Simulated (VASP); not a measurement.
# MnO2 (R-3m) in VASP: a series of runs, part 2 of 2

VASP 6.6.1. The steps go on from the part before.

### Step 3. Single point, PBE+U

This run uses another cell than the first one, of 8.64 Å³/atom.

INCAR reads:

```
PREC = Accurate ; ENCUT = 520
EDIFF = 1E-6 ; ISMEAR = 0
SIGMA = 0.02 ; LREAL = F
LASPH = T ; NELM = 150
ALGO = Normal ; ISIF = 2
LWAVE = F ; LCHARG = F
LMAXMIX = 4 ; LDAU = T
LDAUTYPE = 2 ; LDAUL = 2 -1
LDAUU = 3.9 0 ; LDAUJ = 0 0
LDAUPRINT = 1 ; GGA = PE
NBANDS = 20
```

KPOINTS reads:

```
Automatic mesh
0
Gamma
  12 12 12
```

POSCAR reads:

```
MnO2
1.0
    1.3260414400      0.7655903823      4.2553450778
   -1.3260414400      0.7655903823      4.2553450778
    0.0000000000     -1.5311807647      4.2553450778
Mn O
1 2
Direct
    0.0000000000      0.0000000000      0.0000000000
    0.2643644900      0.2643644900      0.2643644900
    0.7356355100      0.7356355100      0.7356355100
```

Potentials or basis: VASP PAW PBE potentials, release 64 (Mn_pv, O).

Command:

```console
cat potpaw_PBE.64/Mn_pv/POTCAR potpaw_PBE.64/O/POTCAR > POTCAR
mpirun -np 1 vasp_std > vasp.out
```

OUTCAR:

```text
PREC = Accurate
   ENCUT = 520
   EDIFF = 1E-6
   ISMEAR = 0
   LREAL = F
   LASPH = T
   NELM = 150
   ISIF = 2
   GGA = PE

 ion  position               nearest neighbor table
   1  0.000  0.000  0.000-   3 1.77   2 1.77   3 1.77   3 1.77   2 1.77   2 1.77
   2  0.264  0.264  0.264-   1 1.77   1 1.77   1 1.77
   3  0.736  0.736  0.736-   1 1.77   1 1.77   1 1.77

  LATTYP: Found a trigonal (rhomboedric) cell.
 ALAT       =     4.5224414054
 COS(alpha) =     0.8280515398

  Lattice vectors:

 A1 = (   1.3260414400,   0.7655903823,   4.2553450778)
 A2 = (  -1.3260414400,   0.7655903823,   4.2553450778)
 A3 = (   0.0000000000,  -1.5311807647,   4.2553450778)

Analysis of symmetry for initial positions (statically):
=====================================================================
 Subroutine PRICEL returns:
 Original cell was already a primitive cell.

 Routine SETGRP: Setting up the symmetry group for a
 trigonal (rhombohedral) supercell.

 Subroutine GETGRP returns: Found 12 space group operations
 (whereof 12 operations were pure point group operations)
 out of a pool of 12 trial point group operations.

The static configuration has the point symmetry D_3d.

Analysis of symmetry for dynamics (positions and initial velocities):
=====================================================================
 Subroutine PRICEL returns:
 Original cell was already a primitive cell.

 Routine SETGRP: Setting up the symmetry group for a
 trigonal (rhombohedral) supercell.

 Subroutine GETGRP returns: Found 12 space group operations
 (whereof 12 operations were pure point group operations)
 out of a pool of 12 trial point group operations.

The dynamic configuration has the point symmetry D_3d.

 Subroutine INISYM returns: Found 12 space group operations
 (whereof 12 operations are pure point group operations),
 and found     1 'primitive' translations

----------------------------------------------------------------------------------------

                                     Primitive cell

  volume of cell :      25.9203

  direct lattice vectors                    reciprocal lattice vectors
     1.326041440  0.765590382  4.255345078     0.377062123  0.217696918  0.078332856
    -1.326041440  0.765590382  4.255345078    -0.377062123  0.217696918  0.078332856
     0.000000000 -1.531180765  4.255345078     0.000000000 -0.435393836  0.078332856

  length of vectors
     4.522441405  4.522441405  4.522441405     0.442384255  0.442384255  0.442384255

  position of ions in fractional coordinates (direct lattice)
     0.000000000  0.000000000  0.000000000
     0.264364490  0.264364490  0.264364490
     0.735635510  0.735635510  0.735635510

  ion indices of the primitive-cell ions
   primitive index   ion index
[... 89 lines left out ...]
   EFERMI =   0.00;   METHOD = LEGACY
   ISMEAR =     0;   SIGMA  =   0.02  broadening in eV -4-tet -1-fermi 0-gaus
   EFERMI_NEDOS =   21; number of points for ismear=-14 and -15
   IALGO  =     38    algorithm
   IMIX   =      4    mixing-type and parameters
     AMIX     =   0.40;   BMIX     =  1.00
     AMIX_MAG =   1.60;   BMIX_MAG =  1.00
  volume/ion in A,a.u.               =       8.64        58.31
  Fermi-wavevector in a.u.,A,eV,Ry     =   1.617490  3.056613 35.596572  2.616274
  Thomas-Fermi vector in A             =   2.711907
   LORBIT       =      0    0 simple, 1 ext, 2 COOP (PROOUT), +10 PAW based schemes
 LDA+U is selected, type is set to LDAUTYPE =  2
   angular momentum for each species LDAUL =     2   -1
   U (eV)           for each species LDAUU =   3.9  0.0
   J (eV)           for each species LDAUJ =   0.0  0.0
   GGA     = PE    functional components
   LHFCALC =     F    Hartree Fock is set to
   AEXX    =    0.0000 exact exchange contribution
   IVDW    =     0    specifies the selected vdW correction
   LEPSILON=     F    determine dielectric tensor
   LRPA    =     F    only Hartree local field effects (RPA)
 non-spin polarized calculation
 Gauss-broadening in eV      SIGMA  =   0.02
  energy-cutoff  :      520.00
  volume of cell :       25.92
 maximum number of plane-waves:       716
 NGX is ok and might be reduce to    36

atom =   1  type =  1  l = 2

 onsite density matrix

spin component  1

  0.5576 -0.0000 -0.0000 -0.0960  0.0000
 -0.0000  0.5430 -0.0000 -0.0000 -0.0960
 -0.0000 -0.0000  0.5222  0.0000 -0.0000
 -0.0960 -0.0000  0.0000  0.5430  0.0000
  0.0000 -0.0960 -0.0000  0.0000  0.5576

spin component  2

  0.5576 -0.0000 -0.0000 -0.0960  0.0000
 -0.0000  0.5430 -0.0000 -0.0000 -0.0960
 -0.0000 -0.0000  0.5222  0.0000 -0.0000
 -0.0960 -0.0000  0.0000  0.5430  0.0000
  0.0000 -0.0960 -0.0000  0.0000  0.5576

 occupancies and eigenvectors

  o =  0.4541  v =  0.6797  0.0000  0.0000  0.7335 -0.0000  0.0000  0.0000  0.0000  0.0000  0.0000      0.0000  0.0000  0.0000  0.0000  0.0000  0.0000  0.0000  0.0000  0.0000  0.0000
  o =  0.4541  v =  0.0000  0.0000  0.0000  0.0000  0.0000  0.6797  0.0000  0.0000  0.7335 -0.0000      0.0000  0.0000  0.0000  0.0000  0.0000  0.0000  0.0000  0.0000  0.0000  0.0000
  o =  0.4541  v =  0.0000 -0.7335 -0.0000 -0.0000 -0.6797  0.0000  0.0000  0.0000  0.0000  0.0000      0.0000  0.0000  0.0000  0.0000  0.0000  0.0000  0.0000  0.0000  0.0000  0.0000
  o =  0.4541  v =  0.0000  0.0000  0.0000  0.0000  0.0000  0.0000 -0.7335 -0.0000 -0.0000 -0.6797      0.0000  0.0000  0.0000  0.0000  0.0000  0.0000  0.0000  0.0000  0.0000  0.0000
  o =  0.5222  v =  0.0000 -0.0000  1.0000 -0.0000 -0.0000  0.0000  0.0000  0.0000  0.0000  0.0000      0.0000  0.0000  0.0000  0.0000  0.0000  0.0000  0.0000  0.0000  0.0000  0.0000
  o =  0.5222  v =  0.0000  0.0000  0.0000  0.0000  0.0000  0.0000 -0.0000  1.0000 -0.0000 -0.0000      0.0000  0.0000  0.0000  0.0000  0.0000  0.0000  0.0000  0.0000  0.0000  0.0000
  o =  0.6466  v =  0.0000 -0.6797 -0.0000  0.0000  0.7335  0.0000  0.0000  0.0000  0.0000  0.0000      0.0000  0.0000  0.0000  0.0000  0.0000  0.0000  0.0000  0.0000  0.0000  0.0000
  o =  0.6466  v =  0.0000  0.0000  0.0000  0.0000  0.0000  0.0000 -0.6797 -0.0000  0.0000  0.7335      0.0000  0.0000  0.0000  0.0000  0.0000  0.0000  0.0000  0.0000  0.0000  0.0000
  o =  0.6466  v = -0.7335  0.0000  0.0000  0.6797 -0.0000  0.0000  0.0000  0.0000  0.0000  0.0000      0.0000  0.0000  0.0000  0.0000  0.0000  0.0000  0.0000  0.0000  0.0000  0.0000
  o =  0.6466  v =  0.0000  0.0000  0.0000  0.0000  0.0000 -0.7335  0.0000  0.0000  0.6797 -0.0000      0.0000  0.0000  0.0000  0.0000  0.0000  0.0000  0.0000  0.0000  0.0000  0.0000

 number of electron      25.0000008 magnetization

 Free energy of the ion-electron system (eV)
  ---------------------------------------------------
  ext. energy  EPLUGINS =         0.00000000
  ---------------------------------------------------
  free energy    TOTEN  =       -16.84665509 eV

  energy without entropy =      -16.84532492  energy(sigma->0) =      -16.84599001

 E-fermi :   6.0590     XC(G=0): -12.0929

 val. band max:        6.0579407651   @ k =  -0.1667   0.1667   0.1667
 cond. band min:       6.0592191155   @ k =  -0.2500   0.3333   0.1667
 fundamental gap:      0.0012783504
 Fermi energy:         6.0589894872

 k-point     1 :       0.0000    0.0000    0.0000
  band No.  band energies     occupation
      1     -42.6477      2.00000
      2     -42.5800      2.00000
      3     -42.5800      2.00000
      4     -15.5869      2.00000
      5     -12.2624      2.00000
      6      -1.8222      2.00000
[... 541 lines left out ...]
     19      22.2087      0.00000
     20      23.7261      0.00000

 [... further k-points ...]

------------------------ aborting loop because EDIFF is reached ----------------------------------------

  FORCE on cell =-STRESS in cart. coord.  units (eV):
  Direction    XX          YY          ZZ          XY          YZ          ZX
  --------------------------------------------------------------------------------------
  -------------------------------------------------------------------------------------
  Total       12.0539372     12.0539372      8.7117489     -0.0000000     -0.0000000      0.0000000
  in kB      745.0748547    745.0748547    538.4883752     -0.0000000     -0.0000000      0.0000000
  external PRESSURE =     676.2126949 kB  Pullay stress =       0.0000000 kB

 VOLUME and BASIS-vectors are now :
 -----------------------------------------------------------------------------
  energy-cutoff  :      520.00
  volume of cell :       25.92
      direct lattice vectors                 reciprocal lattice vectors
     1.326041440  0.765590382  4.255345078     0.377062123  0.217696918  0.078332856
    -1.326041440  0.765590382  4.255345078    -0.377062123  0.217696918  0.078332856
     0.000000000 -1.531180765  4.255345078     0.000000000 -0.435393836  0.078332856

 POSITION                                       TOTAL-FORCE (eV/Angst)
 -----------------------------------------------------------------------------------
      0.00000      0.00000      0.00000         0.000000      0.000000     -0.000000
      0.00000     -0.00000      3.37489         0.000000      0.000000     -4.370825
      0.00000     -0.00000      9.39115         0.000000     -0.000000      4.370825
 -----------------------------------------------------------------------------------
    total drift:                                0.000000     -0.000000      0.000000

  FREE ENERGIE OF THE ION-ELECTRON SYSTEM (eV)
  ---------------------------------------------------
  free  energy   TOTEN  =       -16.8466550900 eV

  energy  without entropy=      -16.8453249242  energy(sigma->0) =      -16.84599001
```

OSZICAR:

```text
N       E                     dE             d eps       ncg     rms          rms(c)
DAV:   1     0.260264814655E+03    0.26026E+03   -0.14455E+04  7600   0.149E+03
DAV:   2    -0.807421450453E+01   -0.26834E+03   -0.25560E+03  7908   0.420E+02
DAV:   3    -0.237203494400E+02   -0.15646E+02   -0.15500E+02  8612   0.111E+02
DAV:   4    -0.238749249145E+02   -0.15458E+00   -0.15452E+00  8160   0.118E+01
DAV:   5    -0.238763290159E+02   -0.14041E-02   -0.14041E-02  8636   0.113E+00    0.442E+01
DAV:   6    -0.232772500222E+02    0.59908E+00   -0.10281E+02  9020   0.997E+01    0.332E+01
DAV:   7    -0.181934859864E+02    0.50838E+01   -0.96251E+01  8388   0.101E+02    0.188E+01
DAV:   8    -0.168273389425E+02    0.13661E+01   -0.48809E+00  9264   0.262E+01    0.124E+00
DAV:   9    -0.168470503241E+02   -0.19711E-01   -0.25478E-01  8128   0.416E+00    0.106E+00
DAV:  10    -0.168498382256E+02   -0.27879E-02   -0.35325E-02  8188   0.199E+00    0.898E-01
DAV:  11    -0.168466665422E+02    0.31717E-02   -0.15002E-02  7932   0.152E+00    0.836E-02
DAV:  12    -0.168467135792E+02   -0.47037E-04   -0.87759E-04  8444   0.247E-01    0.121E-01
DAV:  13    -0.168466513742E+02    0.62205E-04   -0.46088E-04  8292   0.238E-01    0.214E-02
DAV:  14    -0.168466550540E+02   -0.36797E-05   -0.25800E-05  7724   0.539E-02    0.136E-02
DAV:  15    -0.168466550900E+02   -0.35992E-07   -0.75706E-06  7968   0.283E-02
   1 F= -.16846655E+02 E0= -.16845990E+02  d E =-.133017E-02
```

It took 1.7 min on 1 thread of Intel Xeon 6975P-C (Granite Rapids), shared host; peak memory 0.26 GiB.

Results:

* Free energy: -16.8467 eV
* Pressure: 67.6 GPa
* Largest force: 4.371 eV/Å
* Band gap on the k mesh: zero (an odd number of electrons rules out a gap without spin polarisation)

Forces in eV/Å, atoms in the order of the input:
```
Mn   0.000  0.000  0.000
O    0.000  0.000 -4.371
O    0.000  0.000  4.371
```

Levels at points of the mesh, in eV from the Fermi level:
```csv
k point,band 10,band 11,band 12,band 13,band 14,band 15,band 16,band 17
"(0.00, 0.00, 0.00)",-2.01,-1.96,-1.37,-1.37,1.40,4.84,4.84,8.85
"(0.50, 0.00, 0.00)",-3.66,-3.23,-0.33,-0.20,0.39,4.28,4.59,13.10
"(0.50, 0.50, 0.00)",-3.81,-2.82,-0.53,-0.33,0.34,4.47,4.72,12.30
"(0.50, 0.50, 0.50)",-2.09,-2.09,-1.36,-1.36,1.64,4.87,4.87,10.71
```

Eigenvalues of the final occupation matrices:
| site | spin | trace | eigenvalues |
| --- | --- | --- | --- |
| site 1 d | 1 | 2.72 | 0.45 0.45 0.52 0.65 0.65 |
| site 1 d | 2 | 2.72 | 0.45 0.45 0.52 0.65 0.65 |

Caveat: the stress differs along the axes, from 54 to 75 GPa; an odd number of electrons without spin polarisation forces a metal; a magnetic or distorted state may lie lower; the run has no spin polarisation; U without spin polarisation on a metal has little footing. Spin polarisation is off, so any magnetic state and its effect on volume and gap are missing.

### Step 4. Single point, PBE+U

This run uses another cell than the first one, of 9.94 Å³/atom.

INCAR reads:

```
SYSTEM = MnO2
  PREC = Accurate
  ENCUT = 520
  EDIFF = 1E-7
  ISMEAR = 0
  SIGMA = 0.02
  LREAL = .FALSE.
  LASPH = .TRUE.
  NELM = 150
  ALGO = Normal
  ISIF = 2
  LWAVE = .FALSE.
  LCHARG = .TRUE.
  LMAXMIX = 4
  LDAU = .TRUE.
  LDAUTYPE = 2
  LDAUL = 2 -1
  LDAUU = 3.9 0
  LDAUJ = 0 0
  LDAUPRINT = 1
  GGA = PE
  LELF = .TRUE.
  LVHAR = .TRUE.
  NBANDS = 20
```

KPOINTS reads:

```
regular mesh
0
G
  12 12 12
  0 0 0
```

POSCAR reads:

```
MnO2
1.0
    1.3892797638      0.8021010456      4.4582805831
   -1.3892797638      0.8021010456      4.4582805831
    0.0000000000     -1.6042020912      4.4582805831
Mn O
1 2
Direct
    0.0000000000      0.0000000000      0.0000000000
    0.2643644900      0.2643644900      0.2643644900
    0.7356355100      0.7356355100      0.7356355100
```

Command:

```console
cat potpaw_PBE.64/Mn_pv/POTCAR potpaw_PBE.64/O/POTCAR > POTCAR
mpirun -np 1 vasp_std > vasp.out
```

Wall time 9.1 min (1 thread of Intel Xeon 6975P-C (Granite Rapids), shared host); peak memory 0.28 GiB.

The run converged. Its results:

| Item | Value |
| --- | --- |
| Free energy | -18.0039 eV |
| Pressure | 22.3 GPa |
| Largest force | 1.611 eV/Å |
| Band gap on the k mesh | zero (an odd number of electrons rules out a gap without spin polarisation) |

Forces on the atoms (eV/Å):
```
Mn   0.000  0.000  0.000
O    0.000  0.000 -1.611
O    0.000  0.000  1.611
```

Stress tensor (GPa, compression positive):
```
23.83  0.00  0.00
 0.00 23.83  0.00
 0.00  0.00 19.20
```

Levels at points of the mesh, in eV from the Fermi level:
| k point | band 11 | band 12 | band 13 | band 14 | band 15 | band 16 |
| --- | --- | --- | --- | --- | --- | --- |
| (0.00, 0.00, 0.00) | -1.37 | -1.37 | -1.17 | 2.01 | 4.46 | 4.46 |
| (0.50, 0.00, 0.00) | -2.35 | -0.43 | -0.22 | 0.89 | 3.78 | 4.01 |
| (0.50, 0.50, 0.00) | -2.01 | -0.48 | -0.43 | 0.86 | 3.94 | 4.11 |
| (0.50, 0.50, 0.50) | -1.71 | -1.43 | -1.43 | 2.11 | 4.49 | 4.49 |

Eigenvalues of the final occupation matrices:
```tsv
site	spin	trace	eigenvalues
site 1 d	1	2.57	0.16 0.41 0.41 0.79 0.79
site 1 d	2	2.57	0.16 0.41 0.41 0.79 0.79
```

Caveat: the cell stands under pressure; an odd number of electrons without spin polarisation forces a metal; a magnetic or distorted state may lie lower; the run has no spin polarisation; U without spin polarisation on a metal has little footing. Spin polarisation is off, so any magnetic state and its effect on volume and gap are missing.

### Step 5. Single point, PBE+U

This run uses another cell than the first one, of 10.80 Å³/atom.

INCAR reads:

```
SYSTEM = MnO2
  PREC = Accurate
  ENCUT = 520
  EDIFF = 1E-6
  ISMEAR = 0
  SIGMA = 0.02
  LREAL = .False.
  LASPH = .True.
  NELM = 150
  ALGO = Normal
  ISIF = 2
  LWAVE = .False.
  LCHARG = .False.
  LMAXMIX = 4
  LDAU = .True.
  LDAUTYPE = 2
  LDAUL = 2 -1
  LDAUU = 3.9 0
  LDAUJ = 0 0
  LDAUPRINT = 1
  GGA = PE
  NBANDS = 20
```

KPOINTS reads:

```
Automatic mesh
0
Gamma
  12 12 12
  0 0 0
```

POSCAR reads:

```
MnO2
1.0
    1.4284348394      0.8247072390      4.5839315268
   -1.4284348394      0.8247072390      4.5839315268
    0.0000000000     -1.6494144781      4.5839315268
Mn O
1 2
Direct
    0.0000000000      0.0000000000      0.0000000000
    0.2643644900      0.2643644900      0.2643644900
    0.7356355100      0.7356355100      0.7356355100
```

Command:

```console
cat potpaw_PBE.64/Mn_pv/POTCAR potpaw_PBE.64/O/POTCAR > POTCAR
mpirun -np 1 vasp_std > vasp.out
```

Run time: 5 min. Hardware: 1 thread of Intel Xeon 6975P-C (Granite Rapids), shared host; peak memory 0.29 GiB.

Results (log left out):

- Free energy: -17.8861 eV
- Pressure: -2.3 GPa
- Largest force: 0.220 eV/Å
- Band gap on the k mesh: zero (an odd number of electrons rules out a gap without spin polarisation)

Forces in eV/Å, atoms in the order of the input:
```
Mn   0.000  0.000  0.000
O    0.000  0.000  0.220
O    0.000  0.000 -0.220
```

Stress tensor (GPa, compression positive):
```
-3.26  0.00  0.00
 0.00 -3.26  0.00
 0.00  0.00 -0.32
```

Levels at points of the mesh, in eV from the Fermi level:
| k point | band 10 | band 11 | band 12 | band 13 | band 14 | band 15 | band 16 | band 17 |
| --- | --- | --- | --- | --- | --- | --- | --- | --- |
| (0.00, 0.00, 0.00) | -1.56 | -1.32 | -0.64 | -0.64 | 0.63 | 3.76 | 3.76 | 7.31 |
| (0.50, 0.00, 0.00) | -2.94 | -2.41 | -0.53 | -0.20 | 0.35 | 3.14 | 3.72 | 12.15 |
| (0.50, 0.50, 0.00) | -3.04 | -2.11 | -0.64 | -0.20 | 0.26 | 3.29 | 3.79 | 11.32 |
| (0.50, 0.50, 0.50) | -1.61 | -1.61 | -0.63 | -0.63 | 0.77 | 3.78 | 3.78 | 9.37 |

Eigenvalues of the final occupation matrices:
| site | spin | trace | eigenvalues |
| --- | --- | --- | --- |
| site 1 d | 1 | 2.54 | 0.38 0.38 0.53 0.53 0.70 |
| site 1 d | 2 | 2.54 | 0.38 0.38 0.53 0.53 0.70 |

Caveat: an odd number of electrons without spin polarisation forces a metal; a magnetic or distorted state may lie lower; the run has no spin polarisation; U without spin polarisation on a metal has little footing. Spin polarisation is off, so any magnetic state and its effect on volume and gap are missing.

### Step 6. The runs side by side

```tsv
potentials or basis	cell	cutoff (eV)	gap on the mesh (eV)	pressure (GPa)	largest force (eV/Å)
VASP PAW PBE potentials, release 64 (Mn_sv, O)	a = 5.148 Å, angles 34.1°, 3 atoms	700	none	-26.0	2.07
VASP PAW PBE potentials, release 64 (Mn_pv, O)	a = 4.522 Å, angles 34.1°, 3 atoms	520	none	67.6	4.37
VASP PAW PBE potentials, release 64 (Mn_pv, O)	a = 4.738 Å, angles 34.1°, 3 atoms	520	none	22.3	1.61
VASP PAW PBE potentials, release 64 (Mn_pv, O)	a = 4.872 Å, angles 34.1°, 3 atoms	520	none	-2.3	0.22
```

Alike in all rows: task single point; level PBE+U; no spin polarisation; Mn d U = 3.9 eV; k mesh 12 × 12 × 12; smearing gaussian 0.02 eV.

Caveats: an odd number of electrons without spin polarisation forces a metal; a magnetic or distorted state may lie lower; the run has no spin polarisation; U without spin polarisation on a metal has little footing; the stress differs along the axes, from -30 to -17 GPa (at least some runs); the stress differs along the axes, from 54 to 75 GPa (at least some runs); the cell stands under pressure (at least some runs).

Total energies depend on the potentials used, so only differences within one code and one set of settings carry meaning.
